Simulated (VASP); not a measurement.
Ba2C: single point with LDA

Ba2C:

```xyz
3
Lattice="0.0000 3.3959 3.3959 3.3959 0.0000 3.3959 3.3959 3.3959 0.0000" Properties=species:S:1:pos:R:3 pbc="T T T"
C     0.0000    0.0000    0.0000
Ba    1.6979    1.6979    1.6979
Ba    5.0938    5.0938    5.0938
```

| Item | Value |
| --- | --- |
| Program | VASP 6.6.1 |
| Task | single point |
| Functional | LDA |
| Potentials or basis | VASP PAW LDA potentials, release 64 (C, Ba_sv) |
| Cutoff | 520 eV |
| k mesh | 6 × 6 × 6 |
| Occupations | fermi-dirac, width 0.02 eV |
| Spin | no spin polarisation |
| Dipole correction | no |
| Further INCAR settings | ALGO = Normal; EDIFF = 1e-06; NBANDS = 19 |

```json
{
 "Pressure": "2.0 GPa",
 "Band gap on the k mesh": "zero (bands 12 and 13 overlap by 0.08 eV)"
}
```

Levels at points of the mesh, in eV from the Fermi level:
```
           k point  band 10  band 11  band 12  band 13  band 14  band 15
(0.00, 0.00, 0.00)    -2.22    -2.22    -2.22     0.03     0.03     0.37
(0.50, 0.00, 0.00)    -0.82    -0.82    -0.53     1.25     2.37     2.37
(0.50, 0.50, 0.00)    -1.70    -0.17     0.11     0.11     1.05     1.81
```

Run time: 20 s on 1 thread of Intel Xeon 8481C, on a shared host, peak memory 0.18 GiB.

Caveat: the structure was generated, so it needn't be the stable form of Ba2C; spin-orbit coupling is left out, which moves the levels of the heavy elements.
